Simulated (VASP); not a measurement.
**Mn: single point with BLYP**

Mn:

```
CELL_PARAMETERS angstrom
0.00000 2.50227 2.50227
2.50227 0.00000 2.50227
2.50227 2.50227 0.00000
ATOMIC_POSITIONS crystal
Mn 0.00000 0.00000 0.00000
Mn 0.50000 0.50000 0.50000
```

This isn't the form of Mn at room conditions, which is a 58-atom cubic cell.

- Program: VASP 6.6.1
- Task: single point
- Functional: BLYP
- Potentials or basis: VASP PAW PBE potentials, release 64 (Mn_pv)
- Cutoff: 520 eV
- k mesh: 13 × 13 × 13
- Occupations: fermi-dirac, width 0.05 eV
- Spin: collinear spin, antiferromagnetic start
- Starting moments: [2.289, -2.289] μB
- Dipole correction: no
- Further INCAR settings: ALGO = Normal; EDIFF = 1e-07; NBANDS = 24

* Pressure: -6.4 GPa
* Band gap on the k mesh: zero (filled and empty bands overlap)
* Net moment: 0.00 μB per cell
* Site moments: Mn +2.80, -2.80 μB
* Valence electrons inside the program's atomic spheres: Mn 11.68

Levels at points of the mesh, in eV from the Fermi level:
Spin up:
| k point | band 10 | band 11 | band 12 | band 13 | band 14 | band 15 | band 16 | band 17 |
| --- | --- | --- | --- | --- | --- | --- | --- | --- |
| (0.00, 0.00, 0.00) | -2.94 | -2.94 | -2.94 | 1.37 | 1.37 | 1.37 | 1.97 | 1.97 |
Spin down:
| k point | band 11 | band 12 | band 13 | band 14 | band 15 | band 16 |
| --- | --- | --- | --- | --- | --- | --- |
| (0.00, 0.00, 0.00) | -2.94 | -2.94 | 1.37 | 1.37 | 1.37 | 1.97 |

Run time: 2.5 min on 1 thread of Intel(R) Xeon(R) Platinum 8259CL CPU @ 2.50GHz (Skylake/Cascade Lake) (shared host), peak memory 0.23 GiB.

Caveat: the cell stands under tension; the antiferromagnetic order is the one typed at the start, and another may lie lower; the PAW data sets were made with another functional, which shifts forces and pressure a little.
